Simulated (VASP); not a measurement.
Input of a VASP 6.6.1 run:

The input POSCAR:

```
NiO
1.0
    0.0000000000      2.0658712295      2.0658712295
    2.0658712295      0.0000000000      2.0658712295
    2.0658712295      2.0658712295      0.0000000000
Ni O
1 1
Direct
    0.0000000000      0.0000000000      0.0000000000
    0.5000000000      0.5000000000      0.5000000000
```

Contents of INCAR.step1:

```
ALGO = Normal
EDIFF = 1E-4
ENCUT = 520
GGA = PE
ISMEAR = -1
LASPH = True
LCHARG = False
LREAL = False
LWAVE = True
NBANDS = 15
NELM = 100
PREC = Accurate
SIGMA = 0.1
```

INCAR.step2

```
ALGO = Normal
EDIFF = 1E-6
ENCUT = 520
ISIF = 2
ISMEAR = -1
ISTART = 1
LASPH = True
LCHARG = False
LMIXTAU = True
LREAL = False
LWAVE = False
METAGGA = R2SCAN
NBANDS = 15
NELM = 100
PREC = Accurate
SIGMA = 0.1
```

KPOINTS

```
k-points
0
Gamma
  14 14 14
```

Potentials or basis: VASP PAW PBE potentials, release 64 (Ni, O).

Command:

```bash
$ cat potpaw_PBE.64/Ni/POTCAR potpaw_PBE.64/O/POTCAR > POTCAR
$ cp INCAR.step1 INCAR
$ mpirun -np 1 vasp_std > vasp.out
$ cp INCAR.step2 INCAR
$ mpirun -np 1 vasp_std > vasp.out
```

Q: Estimate the band gap on the k mesh.

A: Zero (band 8 reaches 9.67 eV, above the bottom of band 9 at 6.70 eV).

Q: What does it give for the pressure?

A: -2.9 GPa.

Caveat: the PAW data sets were made with another functional, which shifts forces and pressure a little; the run has no spin polarisation; semilocal functionals often make such compounds metallic where correlation or magnetic order opens a gap, which also shifts bond lengths. Spin polarisation is off, so any magnetic state and its effect on volume and gap are missing.

Timing: the r2SCAN single point behind this (2 atoms in its input) needed 37 s of wall time on one MPI rank of Intel Xeon 6975P-C (Granite Rapids). The host was shared with other jobs, which can slow a run.
